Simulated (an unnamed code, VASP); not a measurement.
## One calculation of In2GeO, two programs

```
In Ge O
1.0
     5.01821    0.00000    0.00000
    -2.50911    4.34590    0.00000
     0.00000    0.00000    3.98504
In Ge O
2 1 1
Direct
  0.33333 0.66667 0.74485
  0.66667 0.33333 0.25515
  0.00000 0.00000 0.00000
  0.00000 0.00000 0.50000
```

Alike in both runs: functional PBE; k mesh 6 × 6 × 4; occupations gaussian, width 0.1 eV; no spin polarisation.

The unnamed code relaxed the structure, and its values are those at the end. VASP's run is a single point on that final structure, the one shown.

|  | VASP | unnamed code |
| --- | --- | --- |
| version | VASP 6.6.1 | unnamed code |
| potentials or method | VASP PAW PBE potentials, release 64 (In_d, Ge_d, O) | scalar-relativistic, plane waves, PAW |
| plane-wave cutoff (eV) | 520 | 420 |
| valence electrons in the cell | 46 | 46 |

```csv
,VASP,unnamed code,unnamed code less VASP
gap on the k mesh at the Fermi level (eV),none,none,-
pressure (GPa),0.0,0.0,-0.01
rms of the force components (eV/Å),0.004,0.004,0.0000
```

A gap of «none» marks a metal or a gap that the smearing closes.

The k mesh is coarse, so the values compare programs but aren't converged.

How long it took:

- unnamed code: 70 s of wall time on 1 thread of an Intel Xeon at 2.5 GHz (Skylake/Cascade Lake), started by `dft run input.yaml --threads 1 --pin off --max-ram 2560MiB --backend cpu --events-out ev --progress --plain --runs-dir out`.

Each run was timed once on a host shared with other jobs, which can slow it. The unnamed code's time covers its whole relaxation, of 8 steps. The unnamed code was a development build.
